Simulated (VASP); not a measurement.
Wanted: the native input for a VASP 6.6.1 run.

```
Task                   : single point
Functional             : PBE
Potentials or basis    : VASP PAW PBE potentials, release 64 (N)
Cutoff                 : 520 eV
k mesh                 : 1 × 1 × 1
Occupations            : gaussian, width 0.01 eV
Spin                   : no spin polarisation
Dipole correction      : no
Further INCAR settings : ALGO = Normal; EDIFF = 1e-06; NBANDS = 12; NELMDL = -8
```

The structure of N2 lies in POSCAR:

```
N
1.0
   12.0000000000      0.0000000000      0.0000000000
    0.0000000000     12.2000000000      0.0000000000
    0.0000000000      0.0000000000     12.4000000000
N
2
Direct
    0.5000000000      0.5000000000      0.4555592528
    0.5000000000      0.5000000000      0.5444407472
```

One way to write it, as run:

INCAR

```
ALGO = Normal ; EDIFF = 1E-6
ENCUT = 520 ; GGA = PE
GGA_COMPAT = False ; ISIF = 2
ISMEAR = 0 ; LASPH = True
LCHARG = True ; LELF = True
LREAL = False ; LVHAR = True
LWAVE = False ; NBANDS = 12
NELM = 120 ; NELMDL = -8
PREC = Accurate ; SIGMA = 0.01
```

KPOINTS

```
k-points
0
Gamma
  1 1 1
```

Potentials or basis: VASP PAW PBE potentials, release 64 (N).

The run is started by

```bash
$ cat potpaw_PBE.64/N/POTCAR > POTCAR
$ mpirun -np 1 vasp_gam > vasp.out
```

Results of the run:

* Largest force: 1.742 eV/Å
* Gap between the frontier levels: 8.20 eV

Caveat: the standard files for N, O and F lose accuracy on very short bonds.

Run time: 2.6 min on 1 thread of Intel(R) Xeon(R) Platinum 8488C (Sapphire Rapids), with other jobs on the host, peak memory 1.1 GiB.
